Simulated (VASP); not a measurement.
# Cd4TeO3 (Pm-3m) in VASP: notebook

Runs on Cd4TeO3. Level: PBE. Tasks: single point.

Everything below comes from runs of VASP 6.6.1. Logs are shortened: lines on timing, memory, paths and dates and some standing lists are left out, and cuts for length are marked.

**1. The cell of the first run**

The structure is cubic, space group Pm-3m (No. 221). The conventional cell has a = 5.265 Å, b = 5.265 Å, c = 5.265 Å, α = 90.00°, β = 90.00°, γ = 90.00°. Cd (site symmetry 4/mmm) has 2 Te at 2.63 Å and 4 O at 2.63 Å within 3.5 Å. Cd (site symmetry m-3m) has 6 O at 2.63 Å within 3.5 Å. Te (site symmetry m-3m) has 6 Cd at 2.63 Å within 3.5 Å. O (site symmetry 4/mmm) has 6 Cd at 2.63 Å within 3.5 Å.

The cell was generated, and may not be a known phase.

**2. Single point, PBE**

Input file INCAR:

```
ALGO     = Normal         # electronic algorithm
EDIFF    = 1E-6           # SCF threshold, eV
ENCUT    = 600            # plane-wave cutoff, eV
GGA      = PE             # functional
GGA_COMPAT= F            
ISIF     = 2              # what is computed and relaxed
ISMEAR   = 0              # smearing method
LASPH    = T              # aspherical terms in the spheres
LCHARG   = F              # write CHGCAR
LREAL    = F              # projectors in reciprocal space
LWAVE    = F              # write WAVECAR
NBANDS   = 46             # bands
NELM     = 120            # most SCF steps
PREC     = Accurate       # precision mode
SIGMA    = 0.15           # smearing width, eV
```

Input file KPOINTS:

```
k-points
0
Gamma
  2 2 2
```

Input file POSCAR:

```
Cd4TeO3
1.0
    5.2646200916      0.0000000000      0.0000000000
    0.0000000000      5.2646200916      0.0000000000
    0.0000000000      0.0000000000      5.2646200916
Cd Te O
4 1 3
Direct
    0.0000000000      0.5000000000      0.5000000000
    0.5000000000      0.0000000000      0.5000000000
    0.5000000000      0.5000000000      0.0000000000
    0.0000000000      0.0000000000      0.0000000000
    0.5000000000      0.5000000000      0.5000000000
    0.5000000000      0.0000000000      0.0000000000
    0.0000000000      0.5000000000      0.0000000000
    0.0000000000      0.0000000000      0.5000000000
```

Potentials or basis: VASP PAW PBE potentials, release 64 (Cd, Te, O).

The run is started by

```console
$ cat potpaw_PBE.64/Cd/POTCAR potpaw_PBE.64/Te/POTCAR potpaw_PBE.64/O/POTCAR > POTCAR
$ mpirun -np 1 vasp_std > vasp.out
```

OUTCAR:

```text
EDIFF = 1E-6
   ENCUT = 600
   GGA = PE
   ISIF = 2
   ISMEAR = 0
   LASPH = T
   LREAL = F
   NELM = 120
   PREC = Accurate

 ion  position               nearest neighbor table
   1  0.000  0.500  0.500-   5 2.63   7 2.63   8 2.63   7 2.63   8 2.63   5 2.63   3 3.72   4 3.72
                             2 3.72   2 3.72   4 3.72   3 3.72   4 3.72   2 3.72   3 3.72   4 3.72
   2  0.500  0.000  0.500-   5 2.63   6 2.63   8 2.63   6 2.63   5 2.63   8 2.63   3 3.72   4 3.72
                             1 3.72   1 3.72   3 3.72   3 3.72   3 3.72   1 3.72   4 3.72   4 3.72
   3  0.500  0.500  0.000-   5 2.63   6 2.63   7 2.63   5 2.63   6 2.63   7 2.63   1 3.72   2 3.72
                             1 3.72   2 3.72   4 3.72   2 3.72   2 3.72   1 3.72   4 3.72   4 3.72
   4  0.000  0.000  0.000-   6 2.63   7 2.63   8 2.63   8 2.63   7 2.63   6 2.63   1 3.72   2 3.72
                             1 3.72   1 3.72   3 3.72   2 3.72   1 3.72   2 3.72   3 3.72   3 3.72
   5  0.500  0.500  0.500-   1 2.63   2 2.63   3 2.63   3 2.63   2 2.63   1 2.63
   6  0.500  0.000  0.000-   2 2.63   3 2.63   4 2.63   2 2.63   3 2.63   4 2.63
   7  0.000  0.500  0.000-   1 2.63   3 2.63   4 2.63   1 2.63   4 2.63   3 2.63
   8  0.000  0.000  0.500-   1 2.63   2 2.63   4 2.63   4 2.63   1 2.63   2 2.63

  LATTYP: Found a simple cubic cell.
 ALAT       =     5.2646200916

  Lattice vectors:

 A1 = (   5.2646200916,   0.0000000000,   0.0000000000)
 A2 = (   0.0000000000,   5.2646200916,   0.0000000000)
 A3 = (   0.0000000000,   0.0000000000,   5.2646200916)

Analysis of symmetry for initial positions (statically):
=====================================================================
 Subroutine PRICEL returns:
 Original cell was already a primitive cell.

 Routine SETGRP: Setting up the symmetry group for a
 simple cubic supercell.

 Subroutine GETGRP returns: Found 48 space group operations
 (whereof 48 operations were pure point group operations)
 out of a pool of 48 trial point group operations.

The static configuration has the point symmetry O_h .

Analysis of symmetry for dynamics (positions and initial velocities):
=====================================================================
 Subroutine PRICEL returns:
 Original cell was already a primitive cell.

 Routine SETGRP: Setting up the symmetry group for a
 simple cubic supercell.

 Subroutine GETGRP returns: Found 48 space group operations
 (whereof 48 operations were pure point group operations)
 out of a pool of 48 trial point group operations.

The dynamic configuration has the point symmetry O_h .

 Subroutine INISYM returns: Found 48 space group operations
 (whereof 48 operations are pure point group operations),
 and found     1 'primitive' translations

----------------------------------------------------------------------------------------

                                     Primitive cell

  volume of cell :     145.9154

  direct lattice vectors                    reciprocal lattice vectors
     5.264620092  0.000000000  0.000000000     0.189947229  0.000000000  0.000000000
     0.000000000  5.264620092  0.000000000     0.000000000  0.189947229  0.000000000
     0.000000000  0.000000000  5.264620092     0.000000000  0.000000000  0.189947229

  length of vectors
     5.264620092  5.264620092  5.264620092     0.189947229  0.189947229  0.189947229

  position of ions in fractional coordinates (direct lattice)
     0.000000000  0.500000000  0.500000000
     0.500000000  0.000000000  0.500000000
     0.500000000  0.500000000  0.000000000
     0.000000000  0.000000000  0.000000000
     0.500000000  0.500000000  0.500000000
     0.500000000  0.000000000  0.000000000
     0.000000000  0.500000000  0.000000000
     0.000000000  0.000000000  0.500000000

  ion indices of the primitive-cell ions
   primitive index   ion index
                 1           1
                 2           2
                 3           3
                 4           4
                 5           5
                 6           6
                 7           7
                 8           8

----------------------------------------------------------------------------------------

 KPOINTS: k-points

Automatic generation of k-mesh.
 Grid dimensions read from file:
 generate k-points for:    2    2    2

 Generating k-lattice:

  Cartesian coordinates                     Fractional coordinates (reciprocal lattice)
     0.094973615  0.000000000  0.000000000     0.500000000  0.000000000  0.000000000
     0.000000000  0.094973615  0.000000000     0.000000000  0.500000000  0.000000000
     0.000000000  0.000000000  0.094973615     0.000000000  0.000000000  0.500000000

  Length of vectors
     0.094973615  0.094973615  0.094973615

  Shift w.r.t. Gamma in fractional coordinates (k-lattice)
     0.000000000  0.000000000  0.000000000

 Subroutine IBZKPT returns following result:
 ===========================================

 Found      4 irreducible k-points:

 Following reciprocal coordinates:
            Coordinates               Weight
  0.000000  0.000000  0.000000      1.000000
  0.500000  0.000000  0.000000      3.000000
  0.500000  0.500000  0.000000      3.000000
  0.500000  0.500000  0.500000      1.000000
   k-points           NKPTS =      4   k-points in BZ     NKDIM =      4   number of bands    NBANDS=     46
   number of dos      NEDOS =    301   number of ions     NIONS =      8
   total plane-waves  NPLWV =  74088
   dimension x,y,z NGX =    42 NGY =   42 NGZ =   42
   dimension x,y,z NGXF=    84 NGYF=   84 NGZF=   84
   ions per type =               4   1   3
   NGX,Y,Z   is equivalent  to a cutoff of  13.26, 13.26, 13.26 a.u.
   NGXF,Y,Z  is equivalent  to a cutoff of  26.53, 26.53, 26.53 a.u.
 SYSTEM =  unknown system
   PREC   = accura    normal or accurate (medium, high low for compatibility)
   ISTART =      0    job   : 0-new  1-cont  2-samecut
   ICHARG =      2    charge: 1-file 2-atom 10-const
   ISPIN  =      1    spin polarized calculation?
   LNONCOLLINEAR =      F non collinear calculations
   LSORBIT =      F    spin-orbit coupling
   LASPH  =      T    aspherical Exc in radial PAW
   ENCUT  =  600.0 eV  44.10 Ry    6.64 a.u.  10.51 10.51 10.51*2*pi/ulx,y,z
   NELM   =    120;   NELMIN=  2; NELMDL= -5     # of ELM steps
   EDIFF  = 0.1E-05   stopping-criterion for ELM
   LREAL  =      F    real-space projection
   EDIFFG = 0.1E-04   stopping-criterion for IOM
   NSW    =      0    number of steps for IOM
   IBRION =     -1    ionic relax: 0-MD 1-quasi-New 2-CG
   NFREE  =      0    steps in history (QN), initial steepest desc. (CG)
   ISIF   =      2    stress and relaxation
   ISYM   =      2    0-nonsym 1-usesym 2-fastsym
   POTIM  = 0.5000    time-step for ionic-motion
   TEBEG  =    0.0;   TEEND  =   0.0 temperature during run
   PSTRESS=    0.0 pullay stress
   NELECT =      72.0000    total number of electrons
   NUPDOWN=      -1.0000    fix difference up-down
   EMIN   =  10.00;   EMAX   =-10.00  energy-range for DOS
   EFERMI =   0.00;   METHOD = LEGACY
   ISMEAR =     0;   SIGMA  =   0.15  broadening in eV -4-tet -1-fermi 0-gaus
   EFERMI_NEDOS =   21; number of points for ismear=-14 and -15
   IALGO  =     38    algorithm
   IMIX   =      4    mixing-type and parameters
     AMIX     =   0.40;   BMIX     =  1.00
     AMIX_MAG =   1.60;   BMIX_MAG =  1.00
  volume/ion in A,a.u.               =      18.24       123.09
  Fermi-wavevector in a.u.,A,eV,Ry     =   1.293655  2.444654 22.769955  1.673544
  Thomas-Fermi vector in A             =   2.425287
   LORBIT       =      0    0 simple, 1 ext, 2 COOP (PROOUT), +10 PAW based schemes
   GGA     = PE    functional components
   LHFCALC =     F    Hartree Fock is set to
   AEXX    =    0.0000 exact exchange contribution
   IVDW    =     0    specifies the selected vdW correction
   LEPSILON=     F    determine dielectric tensor
   LRPA    =     F    only Hartree local field effects (RPA)
 non-spin polarized calculation
 Gauss-broadening in eV      SIGMA  =   0.15
  energy-cutoff  :      600.00
  volume of cell :      145.92
 maximum number of plane-waves:      4945
   NGX = 21   NGY = 21   NGZ = 21

 number of electron      72.0000034 magnetization

 Free energy of the ion-electron system (eV)
  ---------------------------------------------------
  ext. energy  EPLUGINS =         0.00000000
  ---------------------------------------------------
  free energy    TOTEN  =       -24.04510286 eV

  energy without entropy =      -24.00523528  energy(sigma->0) =      -24.02516907

 E-fermi :   2.4769     XC(G=0): -10.4471

 val. band max:        2.4493922956   @ k =   0.5000   0.5000   0.5000
 cond. band min:       2.6146516200   @ k =   0.0000   0.0000   0.0000
 fundamental gap:      0.1652593244
 Fermi energy:         2.4768840785

 k-point     1 :       0.0000    0.0000    0.0000
  band No.  band energies     occupation
      1     -13.6694      2.00000
      2     -13.4161      2.00000
      3     -13.4161      2.00000
      4     -10.7285      2.00000
      5      -5.9779      2.00000
      6      -5.9779      2.00000
[... 38 lines left out ...]
     45       9.6030      0.00000
     46       9.6030      0.00000

 k-point     2 :       0.5000    0.0000    0.0000
  band No.  band energies     occupation
      1     -13.5338      2.00000
      2     -13.4707      2.00000
      3     -13.3796      2.00000
      4     -10.4469      2.00000
      5      -6.5638      2.00000
      6      -5.9636      2.00000
[... 38 lines left out ...]
     45       9.9171      0.00000
     46      10.3348      0.00000

 k-point     3 :       0.5000    0.5000    0.0000
  band No.  band energies     occupation
      1     -13.4250      2.00000
      2     -13.4250      2.00000
      3     -13.4185      2.00000
      4     -10.0885      2.00000
      5      -6.6526      2.00000
      6      -6.6526      2.00000
[... 38 lines left out ...]
     45       8.3476      0.00000
     46       8.3898      0.00000

 k-point     4 :       0.5000    0.5000    0.5000
  band No.  band energies     occupation
      1     -13.3852      2.00000
      2     -13.3852      2.00000
      3     -13.3852      2.00000
      4      -9.6027      2.00000
      5      -6.7414      2.00000
      6      -6.7414      2.00000
[... 38 lines left out ...]
     45       9.2080      0.00000
     46       9.2080      0.00000

------------------------ aborting loop because EDIFF is reached ----------------------------------------

  FORCE on cell =-STRESS in cart. coord.  units (eV):
  Direction    XX          YY          ZZ          XY          YZ          ZX
  --------------------------------------------------------------------------------------
  -------------------------------------------------------------------------------------
  Total       -0.0643332     -0.0643332     -0.0643332      0.0000000      0.0000000     -0.0000000
  in kB       -0.7063901     -0.7063901     -0.7063901      0.0000000      0.0000000     -0.0000000
  external PRESSURE =      -0.7063901 kB  Pullay stress =       0.0000000 kB

 VOLUME and BASIS-vectors are now :
 -----------------------------------------------------------------------------
  energy-cutoff  :      600.00
  volume of cell :      145.92
      direct lattice vectors                 reciprocal lattice vectors
     5.264620092  0.000000000  0.000000000     0.189947229  0.000000000  0.000000000
     0.000000000  5.264620092  0.000000000     0.000000000  0.189947229  0.000000000
     0.000000000  0.000000000  5.264620092     0.000000000  0.000000000  0.189947229

 POSITION                                       TOTAL-FORCE (eV/Angst)
 -----------------------------------------------------------------------------------
      0.00000      2.63231      2.63231         0.000000      0.000000      0.000000
      2.63231      0.00000      2.63231         0.000000      0.000000      0.000000
      2.63231      2.63231      0.00000         0.000000      0.000000      0.000000
      0.00000      0.00000      0.00000         0.000000      0.000000      0.000000
      2.63231      2.63231      2.63231         0.000000      0.000000      0.000000
      2.63231      0.00000      0.00000         0.000000      0.000000      0.000000
      0.00000      2.63231      0.00000         0.000000      0.000000      0.000000
      0.00000      0.00000      2.63231         0.000000      0.000000      0.000000
 -----------------------------------------------------------------------------------
    total drift:                                0.000000      0.000000     -0.000000

  FREE ENERGIE OF THE ION-ELECTRON SYSTEM (eV)
  ---------------------------------------------------
  free  energy   TOTEN  =       -24.0451028580 eV

  energy  without entropy=      -24.0052352826  energy(sigma->0) =      -24.02516907
```

Wall time 43 s (1 thread of Intel Xeon 8481C, shared host); peak memory 0.26 GiB.

What came out:

| Property | Result |
| --- | --- |
| Free energy | -24.0451 eV |
| Pressure | -0.1 GPa |
| Band gap on the k mesh | zero (bands 36 and 37 overlap by 0.39 eV) |

Caveat: the k points lie up to 0.60 Å⁻¹ apart; semilocal functionals underestimate gaps, and a narrow one can read as zero; spin-orbit coupling is left out, which moves the levels of the heavy elements.

**3. Single point, PBE**

This run uses another cell than the first one, of 18.29 Å³/atom.

Input file INCAR:

```
SYSTEM = Cd4TeO3
PREC = Accurate
ENCUT = 600
EDIFF = 1E-6
ISMEAR = 0
SIGMA = 0.15
LREAL = .FALSE.
LASPH = .TRUE.
NELM = 120
ALGO = Normal
ISIF = 2
LWAVE = .FALSE.
LCHARG = .FALSE.
GGA = PE
NBANDS = 46
GGA_COMPAT = .FALSE.
```

Input file KPOINTS:

```
regular mesh
0
G
  2 2 2
  0 0 0
```

Input file POSCAR:

```
Cd4TeO3
1.0
    5.2697131523      0.0000000000      0.0000000000
    0.0000000000      5.2697131523      0.0000000000
    0.0000000000      0.0000000000      5.2697131523
Cd Te O
4 1 3
Direct
    0.0000000000      0.5000000000      0.5000000000
    0.5000000000      0.0000000000      0.5000000000
    0.5000000000      0.5000000000      0.0000000000
    0.5000000000      0.5000000000      0.5000000000
    0.0000000000      0.0000000000      0.0000000000
    0.5000000000      0.0000000000      0.0000000000
    0.0000000000      0.5000000000      0.0000000000
    0.0000000000      0.0000000000      0.5000000000
```

Potentials or basis: VASP PAW PBE potentials, release 64 (Cd, Te, O).

The run is started by

```console
$ cat potpaw_PBE.64/Cd/POTCAR potpaw_PBE.64/Te/POTCAR potpaw_PBE.64/O/POTCAR > POTCAR
$ mpirun -np 1 vasp_std > vasp.out
```

OUTCAR:

```text
SYSTEM = Cd4TeO3
   PREC = Accurate
   ENCUT = 600
   EDIFF = 1E-6
   ISMEAR = 0
   LREAL = .FALSE.
   LASPH = .TRUE.
   NELM = 120
   ISIF = 2
   GGA = PE

 ion  position               nearest neighbor table
   1  0.000  0.500  0.500-   4 2.63   7 2.63   8 2.63   7 2.63   8 2.63   4 2.63   3 3.73   5 3.73
                             5 3.73   2 3.73   5 3.73   3 3.73   5 3.73   2 3.73   3 3.73   2 3.73
   2  0.500  0.000  0.500-   4 2.63   6 2.63   8 2.63   6 2.63   4 2.63   8 2.63   3 3.73   5 3.73
                             5 3.73   1 3.73   3 3.73   3 3.73   3 3.73   1 3.73   5 3.73   1 3.73
   3  0.500  0.500  0.000-   4 2.63   6 2.63   7 2.63   4 2.63   6 2.63   7 2.63   1 3.73   2 3.73
                             5 3.73   2 3.73   5 3.73   2 3.73   2 3.73   1 3.73   5 3.73   1 3.73
   4  0.500  0.500  0.500-   1 2.63   2 2.63   3 2.63   3 2.63   2 2.63   1 2.63
   5  0.000  0.000  0.000-   6 2.63   7 2.63   8 2.63   8 2.63   7 2.63   6 2.63   1 3.73   2 3.73
                             1 3.73   1 3.73   3 3.73   2 3.73   1 3.73   2 3.73   3 3.73   3 3.73
   6  0.500  0.000  0.000-   2 2.63   3 2.63   5 2.63   2 2.63   3 2.63   5 2.63
   7  0.000  0.500  0.000-   1 2.63   3 2.63   5 2.63   1 2.63   5 2.63   3 2.63
   8  0.000  0.000  0.500-   1 2.63   2 2.63   5 2.63   5 2.63   1 2.63   2 2.63

  LATTYP: Found a simple cubic cell.
 ALAT       =     5.2697131523

  Lattice vectors:
[... 183 lines left out ...]
      5      -7.9449      2.00000
      6      -7.2957      2.00000
[... 185 lines left out ...]
     45      10.9524      0.00000
     46      11.1861      0.00000

------------------------ aborting loop because EDIFF is reached ----------------------------------------

  FORCE on cell =-STRESS in cart. coord.  units (eV):
  Direction    XX          YY          ZZ          XY          YZ          ZX
  --------------------------------------------------------------------------------------
  -------------------------------------------------------------------------------------
  Total       -0.1444363     -0.1444363     -0.1444363     -0.0000000      0.0000000      0.0000000
  in kB       -1.5813432     -1.5813432     -1.5813432     -0.0000000      0.0000000      0.0000000
  external PRESSURE =      -1.5813432 kB  Pullay stress =       0.0000000 kB

 VOLUME and BASIS-vectors are now :
 -----------------------------------------------------------------------------
  energy-cutoff  :      600.00
  volume of cell :      146.34
      direct lattice vectors                 reciprocal lattice vectors
     5.269713152  0.000000000  0.000000000     0.189763650  0.000000000  0.000000000
     0.000000000  5.269713152  0.000000000     0.000000000  0.189763650  0.000000000
     0.000000000  0.000000000  5.269713152     0.000000000  0.000000000  0.189763650

 POSITION                                       TOTAL-FORCE (eV/Angst)
 -----------------------------------------------------------------------------------
      0.00000      2.63486      2.63486         0.000000      0.000000      0.000000
      2.63486      0.00000      2.63486         0.000000      0.000000      0.000000
      2.63486      2.63486      0.00000         0.000000      0.000000      0.000000
      2.63486      2.63486      2.63486         0.000000      0.000000      0.000000
      0.00000      0.00000      0.00000         0.000000      0.000000      0.000000
      2.63486      0.00000      0.00000         0.000000      0.000000      0.000000
      0.00000      2.63486      0.00000         0.000000      0.000000      0.000000
      0.00000      0.00000      2.63486         0.000000      0.000000      0.000000
 -----------------------------------------------------------------------------------
    total drift:                                0.000000      0.000000     -0.000000

  FREE ENERGIE OF THE ION-ELECTRON SYSTEM (eV)
  ---------------------------------------------------
  free  energy   TOTEN  =       -20.9260731863 eV

  energy  without entropy=      -20.8345525199  energy(sigma->0) =      -20.88031285
```

stdout:

```text
POSCAR found type information on POSCAR CdTeO
 POSCAR found :  3 types and       8 ions
 scaLAPACK will be used
 LDA part: xc-table for (Slater+PW92), standard interpolation
 POSCAR, INCAR and KPOINTS ok, starting setup
 FFT: planning ... GRIDC
 FFT: planning ... GRID_SOFT
 FFT: planning ... GRID
 WAVECAR not read
 entering main loop
```

Wall time 49 s (1 thread of Intel Xeon 8481C, shared host); peak memory 0.27 GiB.

Results:

- Free energy: -20.9261 eV
- Pressure: -0.2 GPa
- Band gap on the k mesh: zero (bands 36 and 37 overlap by 1.23 eV)

Caveat: the k points lie up to 0.60 Å⁻¹ apart, too coarse for converged energies and pressures of a metal; spin-orbit coupling is left out, which moves the levels of the heavy elements.

The gap in the log of VASP goes by the Fermi energy; the results here count the filled bands.